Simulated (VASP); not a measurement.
# In in VASP: a series of runs

The runs below take In through single point, with PBE.

Program: VASP 6.6.1. These are calculated values, not measurements. Logs are shortened: lines on timing, memory, paths and dates and some standing lists are left out, and cuts for length are marked.

## 1. The cell of the first run

The structure is hexagonal, space group P-6m2 (No. 187). Conventional cell: a = 3.353 Å, b = 3.353 Å, c = 8.653 Å, α = 90.00°, β = 90.00°, γ = 120.00°. In (site symmetry 3m) has 10 In at 3.11 to 3.38 Å within 4.1 Å. In (site symmetry -6m2) has 12 In at 3.35 to 3.38 Å within 4.4 Å.

The cell was generated, and may not be a known phase.

## 2. Single point, PBE

INCAR reads:

```
  PREC = Accurate
  ENCUT = 520
  EDIFF = 1E-7
  ISMEAR = 0
  SIGMA = 0.1
  LREAL = False
  LASPH = True
  NELM = 100
  ALGO = Fast
  ISIF = 2
  LWAVE = False
  LCHARG = True
  GGA = PE
  LELF = True
  LVHAR = True
  NBANDS = 26
```

KPOINTS reads:

```
Automatic mesh
0
Gamma
  18 18 6
```

POSCAR reads:

```
In
1.0
    3.3533591681      0.0000000000      0.0000000000
   -1.6766795841      2.9040942276      0.0000000000
    0.0000000000      0.0000000000      8.6526552000
In
3
Direct
    0.6666666667      0.3333333333      0.6796640000
    0.6666666667      0.3333333333      0.3203360000
    0.0000000000      0.0000000000      0.0000000000
```

Potentials or basis: VASP PAW PBE potentials, release 64 (In_d).

On the command line:

```bash
$ cat potpaw_PBE.64/In_d/POTCAR > POTCAR
$ mpirun -np 1 vasp_std > vasp.out
```

OUTCAR:

```text
PREC = Accurate
   ENCUT = 520
   EDIFF = 1E-7
   ISMEAR = 0
   LREAL = False
   LASPH = True
   NELM = 100
   ISIF = 2
   GGA = PE

 ion  position               nearest neighbor table
   1  0.667  0.333  0.680-   2 3.11   3 3.38   3 3.38   3 3.38
   2  0.667  0.333  0.320-   1 3.11   3 3.38   3 3.38   3 3.38
   3  0.000  0.000  0.000-   1 3.38   2 3.38   1 3.38   2 3.38   1 3.38   2 3.38

  LATTYP: Found a hexagonal cell.
 ALAT       =     3.3533591681
 C/A-ratio  =     2.5802947928

  Lattice vectors:

 A1 = (   3.3533591681,   0.0000000000,   0.0000000000)
 A2 = (  -1.6766795841,   2.9040942276,   0.0000000000)
 A3 = (   0.0000000000,   0.0000000000,   8.6526552000)

Analysis of symmetry for initial positions (statically):
=====================================================================
 Subroutine PRICEL returns:
 Original cell was already a primitive cell.

 Routine SETGRP: Setting up the symmetry group for a
 hexagonal supercell.

 Subroutine GETGRP returns: Found 12 space group operations
 (whereof 12 operations were pure point group operations)
 out of a pool of 24 trial point group operations.

The static configuration has the point symmetry D_3h.

Analysis of symmetry for dynamics (positions and initial velocities):
=====================================================================
 Subroutine PRICEL returns:
 Original cell was already a primitive cell.

 Routine SETGRP: Setting up the symmetry group for a
 hexagonal supercell.

 Subroutine GETGRP returns: Found 12 space group operations
 (whereof 12 operations were pure point group operations)
 out of a pool of 24 trial point group operations.

The dynamic configuration has the point symmetry D_3h.

 Subroutine INISYM returns: Found 12 space group operations
 (whereof 12 operations are pure point group operations),
 and found     1 'primitive' translations

----------------------------------------------------------------------------------------

                                     Primitive cell

  volume of cell :      84.2636

  direct lattice vectors                    reciprocal lattice vectors
     3.353359168  0.000000000  0.000000000     0.298208438  0.172170722  0.000000000
    -1.676679584  2.904094228  0.000000000     0.000000000  0.344341444  0.000000000
     0.000000000  0.000000000  8.652655200     0.000000000  0.000000000  0.115571461

  length of vectors
     3.353359168  3.353359168  8.652655200     0.344341444  0.344341444  0.115571461

[... 81 lines left out ...]
   NELM   =    100;   NELMIN=  2; NELMDL= -5     # of ELM steps
   EDIFF  = 0.1E-06   stopping-criterion for ELM
   LREAL  =      F    real-space projection
   EDIFFG = 0.1E-05   stopping-criterion for IOM
   NSW    =      0    number of steps for IOM
   IBRION =     -1    ionic relax: 0-MD 1-quasi-New 2-CG
   NFREE  =      0    steps in history (QN), initial steepest desc. (CG)
   ISIF   =      2    stress and relaxation
   ISYM   =      2    0-nonsym 1-usesym 2-fastsym
   POTIM  = 0.5000    time-step for ionic-motion
   TEBEG  =    0.0;   TEEND  =   0.0 temperature during run
   PSTRESS=    0.0 pullay stress
   NELECT =      39.0000    total number of electrons
   NUPDOWN=      -1.0000    fix difference up-down
   EMIN   =  10.00;   EMAX   =-10.00  energy-range for DOS
   EFERMI =   0.00;   METHOD = LEGACY
   ISMEAR =     0;   SIGMA  =   0.10  broadening in eV -4-tet -1-fermi 0-gaus
   EFERMI_NEDOS =   21; number of points for ismear=-14 and -15
   IALGO  =     68    algorithm
   IMIX   =      4    mixing-type and parameters
     AMIX     =   0.40;   BMIX     =  1.00
     AMIX_MAG =   1.60;   BMIX_MAG =  1.00
  volume/ion in A,a.u.               =      28.09       189.55
  Fermi-wavevector in a.u.,A,eV,Ry     =   1.266338  2.393032 21.818465  1.603612
  Thomas-Fermi vector in A             =   2.399544
   LORBIT       =      0    0 simple, 1 ext, 2 COOP (PROOUT), +10 PAW based schemes
   GGA     = PE    functional components
   LHFCALC =     F    Hartree Fock is set to
   AEXX    =    0.0000 exact exchange contribution
   IVDW    =     0    specifies the selected vdW correction
   LEPSILON=     F    determine dielectric tensor
   LRPA    =     F    only Hartree local field effects (RPA)
 non-spin polarized calculation
 RMM-DIIS sequential band-by-band and
 Gauss-broadening in eV      SIGMA  =   0.10
  energy-cutoff  :      520.00
  volume of cell :       84.26
 maximum number of plane-waves:      2289
 NGX is ok and might be reduce to    28

 number of electron      38.9999996 magnetization

 Free energy of the ion-electron system (eV)
  ---------------------------------------------------
  ext. energy  EPLUGINS =         0.00000000
  ---------------------------------------------------
  free energy    TOTEN  =        -7.63421016 eV

  energy without entropy =       -7.62699048  energy(sigma->0) =       -7.63060032

 E-fermi :   6.7566     XC(G=0):  -9.8981

 val. band max:        6.7493637414   @ k =   0.2778   0.0000   0.1667
 cond. band min:       6.7704707951   @ k =   0.2222   0.2222   0.1667
 fundamental gap:      0.0211070536
 Fermi energy:         6.7566085282

 k-point     1 :       0.0000    0.0000    0.0000
  band No.  band energies     occupation
      1      -8.0286      2.00000
      2      -7.8819      2.00000
      3      -7.8481      2.00000
      4      -7.8481      2.00000
      5      -7.8411      2.00000
      6      -7.8411      2.00000
[... 685 lines left out ...]
     25      11.3745      0.00000
     26      11.9113      0.00000

 [... further k-points ...]

------------------------ aborting loop because EDIFF is reached ----------------------------------------

  FORCE on cell =-STRESS in cart. coord.  units (eV):
  Direction    XX          YY          ZZ          XY          YZ          ZX
  --------------------------------------------------------------------------------------
  -------------------------------------------------------------------------------------
  Total       -0.0174876     -0.0174876     -0.0228826      0.0000000      0.0000000      0.0000000
  in kB       -0.3325062     -0.3325062     -0.4350865      0.0000000      0.0000000      0.0000000
  external PRESSURE =      -0.3666997 kB  Pullay stress =       0.0000000 kB

 VOLUME and BASIS-vectors are now :
 -----------------------------------------------------------------------------
  energy-cutoff  :      520.00
  volume of cell :       84.26
      direct lattice vectors                 reciprocal lattice vectors
     3.353359168  0.000000000  0.000000000     0.298208438  0.172170722  0.000000000
    -1.676679584  2.904094228  0.000000000     0.000000000  0.344341444  0.000000000
     0.000000000  0.000000000  8.652655200     0.000000000  0.000000000  0.115571461

 POSITION                                       TOTAL-FORCE (eV/Angst)
 -----------------------------------------------------------------------------------
      1.67668      0.96803      5.88090        -0.000000     -0.000000      0.000099
      1.67668      0.96803      2.77176        -0.000000     -0.000000     -0.000099
      0.00000      0.00000      0.00000         0.000000      0.000000      0.000000
 -----------------------------------------------------------------------------------
    total drift:                               -0.000001      0.000000      0.000000

  FREE ENERGIE OF THE ION-ELECTRON SYSTEM (eV)
  ---------------------------------------------------
  free  energy   TOTEN  =        -7.6342101619 eV

  energy  without entropy=       -7.6269904764  energy(sigma->0) =       -7.63060032
```

stdout:

```text
POSCAR found type information on POSCAR In
 POSCAR found :  1 types and       3 ions
 scaLAPACK will be used
 LDA part: xc-table for (Slater+PW92), standard interpolation
 POSCAR, INCAR and KPOINTS ok, starting setup
 FFT: planning ... GRIDC
 FFT: planning ... GRID_SOFT
 FFT: planning ... GRID
 WAVECAR not read
 entering main loop
 num prob RMM:  17    -0.763421266793E+01    0.36378E-06   -0.12829E-07  4517   0.400E-03    0.561E-02
 num prob  num prob  num prob  num prob  num prob  num prob  num prob  num prob  num prob  num prob WARNING in EDDRMM: call to ZHEGV failed, returncode =   8  4     26
 num prob RMM:  18    -0.763421252849E+01    0.13943E-06   -0.99714E-08  4509   0.282E-03    0.556E-02
WARNING in EDDRMM: call to ZHEGV failed, returncode =   6  3     26
 num prob  num prob RMM:  21    -0.763421114132E+01    0.21738E-06   -0.13100E-07  4277   0.492E-03    0.271E-02
WARNING in EDDRMM: call to ZHEGV failed, returncode =   8  4     22
 num prob WARNING in EDDRMM: call to ZHEGV failed, returncode =   6  3     25
 num prob RMM:  23    -0.763421032871E+01    0.17468E-06   -0.12175E-07  4303   0.469E-03    0.688E-03
 num prob  num prob  num prob WARNING in EDDRMM: call to ZHEGV failed, returncode =   8  4     23
WARNING in EDDRMM: call to ZHEGV failed, returncode =   8  4     26
 num prob  num prob  num prob  num prob  num prob  num prob  num prob RMM:  24    -0.763421013355E+01    0.19516E-06   -0.88275E-08  4672   0.268E-03    0.291E-03
 num prob  num prob  num prob  num prob RMM:  25    -0.763421016191E+01   -0.28361E-07   -0.62595E-08  4651   0.334E-03
```

It took 3.7 min on 1 thread of Intel Xeon 6975P-C (Granite Rapids), shared host; peak memory 0.38 GiB.

What came out:

| Quantity | Value |
| --- | --- |
| Free energy | -7.6342 eV |
| Pressure | 0.0 GPa |
| Band gap on the k mesh | zero (an odd number of electrons rules out a gap without spin polarisation) |

Caveat: spin-orbit coupling is left out, which moves the levels of the heavy elements.

## 3. Single point, PBE

INCAR reads:

```
PREC = Accurate
ENCUT = 520
EDIFF = 1E-6
ISMEAR = 0
SIGMA = 0.2
LREAL = F
LASPH = T
NELM = 60
ALGO = Fast
ISIF = 2
LWAVE = F
LCHARG = F
GGA = PE
NBANDS = 48
```

KPOINTS reads:

```
Automatic mesh
0
Gamma
  6 6 2
```

POSCAR reads:

```
In
1.0
    3.3849089196     -0.0003090583      0.1803506369
   -1.6927245147      2.9389165678      0.1698785043
    0.8928991149      1.5629090365     16.7204209945
In
6
Direct
    0.9279991607      0.4143747100      0.3333681030
    0.7391426905      0.5788493625      0.8345448845
    0.4377598507      0.2606572640      0.1652478640
    0.5741194026      0.0719227088      0.6666528315
    0.9084994331      1.0983928403     -0.0000833945
    1.0791461292      0.9091364476      0.5002697115
```

Potentials or basis: VASP PAW PBE potentials, release 64 (In_d).

On the command line:

```bash
$ cat potpaw_PBE.64/In_d/POTCAR > POTCAR
$ mpirun -np 1 vasp_std > vasp.out
```

Run time: 3.4 min. Hardware: 1 thread of Intel Xeon 6975P-C (Granite Rapids), shared host; peak memory 0.42 GiB.

Results (log left out):

```
Free energy            : -15.5350 eV
Pressure               : -0.1 GPa
Largest force          : 0.016 eV/Å
Band gap on the k mesh : zero (bands 39 and 40 overlap by 5.25 eV)
```

Forces in eV/Å, atoms in the order of the input:
```
In   0.004  0.001  0.005
In   0.001  0.001 -0.009
In  -0.007 -0.001  0.014
In   0.005 -0.002  0.001
In   0.003 -0.002 -0.002
In  -0.005  0.003 -0.009
```

Stress tensor (GPa, compression positive):
```
 0.01 -0.06 -0.07
-0.06 -0.19 -0.05
-0.07 -0.05 -0.11
```

Levels at points of the mesh, in eV from the Fermi level:
```
           k point  band 37  band 38  band 39  band 40  band 41  band 42
(0.00, 0.00, 0.00)    -3.11     0.68     0.72     5.92     6.00     7.91
(0.50, 0.00, 0.00)    -2.75    -2.59    -0.90    -0.87    -0.46    -0.40
(0.00, 0.50, 0.00)    -2.75    -2.59    -0.93    -0.90    -0.45    -0.40
(0.50, 0.50, 0.00)    -2.13    -2.10    -1.70    -1.64     0.31     0.49
(0.00, 0.00, 0.50)    -1.56    -1.54     3.22     3.22     7.99     8.03
(0.50, 0.00, 0.50)    -2.16    -2.15    -1.70    -1.65     0.27     0.47
(0.00, 0.50, 0.50)    -2.20    -2.18    -1.70    -1.65     0.25     0.47
(0.50, 0.50, 0.50)    -2.71    -2.59    -0.85    -0.82    -0.45    -0.39
```

Caveat: the k points lie up to 0.36 Å⁻¹ apart, too coarse for converged energies and pressures of a metal; spin-orbit coupling is left out, which moves the levels of the heavy elements.

## 4. Single point, PBE

INCAR reads:

```
SYSTEM = In
PREC = Accurate
ENCUT = 500
EDIFF = 1E-6
ISMEAR = 0
SIGMA = 0.1
LREAL = .False.
LASPH = .True.
NELM = 120
ALGO = Normal
ISIF = 2
LWAVE = .False.
LCHARG = .True.
GGA = PE
LELF = .True.
LVHAR = .True.
NBANDS = 26
GGA_COMPAT = .False.
```

KPOINTS reads:

```
Automatic mesh
0
Gamma
  6 6 2
  0 0 0
```

POSCAR reads:

```
In
1.0
    3.3533592000      0.0000000000      0.0000000000
   -1.6766796000      2.9040942000      0.0000000000
    0.0000000000      0.0000000000      8.6526552000
In
3
Direct
    0.6666667000      0.3333333000      0.6796640000
    0.6666667000      0.3333333000      0.3203360000
    0.0000000000      0.0000000000      0.0000000000
```

On the command line:

```bash
$ cat potpaw_PBE.64/In_d/POTCAR > POTCAR
$ mpirun -np 1 vasp_std > vasp.out
```

Wall time 28 s (1 thread of Intel Xeon 8481C, shared host); peak memory 0.18 GiB.

Results (log left out):

```yaml
Free_energy: -7.5816 eV
Pressure: 0.2 GPa
Largest_force: 0.366 eV/Å
Band_gap_on_the_k_mesh: zero (an odd number of electrons rules out a gap without spin polarisation)
```

Forces in eV/Å, atoms in the order of the input:
```
In   0.000  0.000  0.366
In   0.000  0.000 -0.366
In   0.000  0.000  0.000
```

Stress tensor (GPa, compression positive):
```
 1.15  0.00  0.00
 0.00  1.15  0.00
 0.00  0.00 -1.80
```

Levels at points of the mesh, in eV from the Fermi level:
```tsv
k point	band 16	band 17	band 18	band 19	band 20	band 21	band 22	band 23
(0.00, 0.00, 0.00)	-9.26	-7.23	-6.84	-0.32	0.02	8.20	8.20	8.92
(0.50, 0.00, 0.00)	-4.79	-4.02	-2.81	-2.41	-1.83	-1.35	3.52	3.79
(0.00, 0.00, 0.50)	-8.89	-8.50	-4.87	-3.38	4.36	4.91	8.66	8.66
(0.50, 0.00, 0.50)	-4.36	-4.27	-3.57	-2.88	-0.37	-0.02	0.60	2.92
```

Caveat: the k points lie up to 0.36 Å⁻¹ apart, too coarse for converged energies and pressures of a metal; spin-orbit coupling is left out, which moves the levels of the heavy elements.

## 5. Summary

```csv
cell,k mesh,cutoff (eV),smearing,gap on the mesh (eV),pressure (GPa),largest force (eV/Å)
"a = 3.353, b = 3.353, c = 8.653 Å, angles 90.0, 90.0, 120.0°, 3 atoms, atomic positions A",18 × 18 × 6,520,gaussian 0.1 eV,none,0.0,-
"a = 3.390, b = 3.396, c = 16.817 Å, angles 84.0, 83.9, 119.7°, 6 atoms, atomic positions B",6 × 6 × 2,520,gaussian 0.2 eV,none,-0.1,0.02
"a = 3.353, b = 3.353, c = 8.653 Å, angles 90.0, 90.0, 120.0°, 3 atoms, atomic positions A",6 × 6 × 2,500,gaussian 0.1 eV,none,0.2,0.37
```

Alike in all rows: task single point; level PBE; potentials or basis VASP PAW PBE potentials, release 64 (In_d); no spin polarisation.

Caveats: some runs use coarse meshes; spin-orbit coupling is left out, which moves the levels of the heavy elements.

Absolute energies hang on the potentials; compare differences alone.

The gap in the log of VASP goes by the Fermi energy; the results here count the filled bands.